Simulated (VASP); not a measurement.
# Rh (I4/mmm) in VASP: notebook, part 2 of 2

VASP 6.6.1. Earlier steps stand in the parts before.

## Step 4: Single point, PBEsol (strain +0.000 along x and y, +0.050 along z)

File INCAR:

```
PREC = Accurate
ENCUT = 520
EDIFF = 1E-6
ISMEAR = 0
SIGMA = 0.15
LREAL = F
LASPH = T
NELM = 80
ALGO = Fast
ISIF = 2
LWAVE = F
LCHARG = F
GGA = PS
NBANDS = 14
```

File KPOINTS:

```
Automatic mesh
0
Gamma
  22 22 22
```

File POSCAR:

```
Rh
1.0
    0.0000000000      1.9015500000      1.9966275000
    1.9015500000      0.0000000000      1.9966275000
    1.9015500000      1.9015500000      0.0000000000
Rh
1
Direct
    0.0000000000      0.0000000000      0.0000000000
```

Potentials or basis: VASP PAW PBE potentials, release 64 (Rh_pv).

Run with:

```sh
cat potpaw_PBE.64/Rh_pv/POTCAR > POTCAR
mpirun -np 1 vasp_std > vasp.out
```

OUTCAR:

```text
PREC = Accurate
   ENCUT = 520
   EDIFF = 1E-6
   ISMEAR = 0
   LREAL = F
   LASPH = T
   NELM = 80
   ISIF = 2
   GGA = PS

 ion  position               nearest neighbor table
   1  0.000  0.000  0.000-

  LATTYP: Found a body centered tetragonal cell.
 ALAT       =     2.6891977995
 C/A-ratio  =     1.4849242405

  Lattice vectors:

 A1 = (  -1.9015500000,   0.0000000000,   1.9966275000)
 A2 = (   1.9015500000,   0.0000000000,   1.9966275000)
 A3 = (   0.0000000000,   1.9015500000,  -1.9966275000)

Analysis of symmetry for initial positions (statically):
=====================================================================
 Subroutine PRICEL returns:
 Original cell was already a primitive cell.

 Routine SETGRP: Setting up the symmetry group for a
 body centered tetragonal supercell.

 Subroutine GETGRP returns: Found 16 space group operations
 (whereof 16 operations were pure point group operations)
 out of a pool of 16 trial point group operations.

The static configuration has the point symmetry D_4h.

Analysis of symmetry for dynamics (positions and initial velocities):
=====================================================================
 Subroutine PRICEL returns:
[... 163 lines left out ...]

 k-point     1 :       0.0000    0.0000    0.0000
  band No.  band energies     occupation
      1     -35.3886      2.00000
      2     -35.3637      2.00000
      3     -35.3637      2.00000
      4       3.1840      2.00000
      5       7.6770      2.00000
      6       8.1904      2.00000
      7       8.1904      2.00000
      8       9.6435      2.00000
      9      10.2562      2.00000
     10      26.8751      0.00000
     11      31.1198      0.00000
     12      31.3902      0.00000
     13      32.4741      0.00000
     14      32.4741      0.00000
[... 377 lines left out ...]
      1     -35.9868      2.00000
      2     -35.4976      2.00000
      3     -35.4283      2.00000
      4       5.1759      2.00000
      5       7.6755      2.00000
      6       8.2528      2.00000
      7      10.6864      1.91537
      8      11.2155      0.00110
      9      12.3642      0.00000
     10      19.1440      0.00000
     11      26.3439      0.00000
     12      30.9713      0.00000
     13      31.3947      0.00000
     14      32.2153      0.00000

 [... further k-points ...]
[... 5 lines left out ...]
  --------------------------------------------------------------------------------------
  -------------------------------------------------------------------------------------
  Total       -1.1497458     -1.1497458     -2.1099436      0.0000000      0.0000000      0.0000000
  in kB     -127.5762593   -127.5762593   -234.1202038      0.0000000      0.0000000      0.0000000
  external PRESSURE =    -163.0909075 kB  Pullay stress =       0.0000000 kB

 VOLUME and BASIS-vectors are now :
 -----------------------------------------------------------------------------
  energy-cutoff  :      520.00
  volume of cell :       14.44
      direct lattice vectors                 reciprocal lattice vectors
     0.000000000  1.901550000  1.996627500    -0.262943388  0.262943388  0.250422275
     1.901550000  0.000000000  1.996627500     0.262943388 -0.262943388  0.250422275
     1.901550000  1.901550000  0.000000000     0.262943388  0.262943388 -0.250422275

 POSITION                                       TOTAL-FORCE (eV/Angst)
 -----------------------------------------------------------------------------------
      0.00000      0.00000      0.00000         0.000000      0.000000     -0.000000
 -----------------------------------------------------------------------------------
    total drift:                                0.000000      0.000000     -0.000000

  FREE ENERGIE OF THE ION-ELECTRON SYSTEM (eV)
  ---------------------------------------------------
  free  energy   TOTEN  =        -8.0783264220 eV

  energy  without entropy=       -8.0620604540  energy(sigma->0) =       -8.07019344
```

stdout:

```text
POSCAR found type information on POSCAR Rh
 POSCAR found :  1 types and       1 ions
 scaLAPACK will be used
 -----------------------------------------------------------------------------
|                                                                             |
|                                                                             |
|     You enforced a specific xc type in the INCAR file but a different       |
|     I HOPE YOU KNOW WHAT YOU ARE DOING!                                     |
|                                                                             |
 -----------------------------------------------------------------------------

 LDA part: xc-table for (Slater+PW92), standard interpolation
 POSCAR, INCAR and KPOINTS ok, starting setup
 FFT: planning ... GRIDC
 FFT: planning ... GRID_SOFT
 FFT: planning ... GRID
 WAVECAR not read
 entering main loop
WARNING in EDDRMM: call to ZHEGV failed, returncode =   6  3     13
```

Run time: 2.4 min. Hardware: 1 thread of Intel Xeon Platinum 8375C at 2.90GHz (Ice Lake), shared host; peak memory 0.26 GiB.

What came out:

| Item | Value |
| --- | --- |
| Free energy | -8.0783 eV |
| Pressure | -16.3 GPa |
| Band gap on the k mesh | zero (an odd number of electrons rules out a gap without spin polarisation) |

Caveat: the cell differs from its parent crystal (strain +0.000 along x and y, +0.050 along z); the stress differs along the axes, from -23 to -13 GPa; the PAW data sets were made with another functional, which shifts forces and pressure a little.

## Step 5: The runs side by side

| cell | gap on the mesh (eV) | pressure (GPa) |
| --- | --- | --- |
| a = 2.725, b = 2.725, c = 2.622 Å, angles 61.2, 61.2, 57.5°, 1 atom | none | -3.7 |
| a = 2.723, b = 2.723, c = 2.689 Å, angles 60.4, 60.4, 59.2°, 1 atom | none | -11.3 |
| a = 2.757, b = 2.757, c = 2.689 Å, angles 60.8, 60.8, 58.4°, 1 atom | none | -16.3 |

Alike in all rows: task single point; level PBEsol; potentials or basis VASP PAW PBE potentials, release 64 (Rh_pv); no spin polarisation; k mesh 22 × 22 × 22; cutoff (eV) 520; smearing gaussian 0.15 eV.

Caveats: the PAW data sets were made with another functional, which shifts forces and pressure a little; the stress differs along the axes, from -16 to 3 GPa (at least some runs); the stress differs along the axes, from -15 to -9 GPa (at least some runs); the stress differs along the axes, from -23 to -13 GPa (at least some runs).

Total energies depend on the potentials used, so only differences within one code and one set of settings carry meaning.
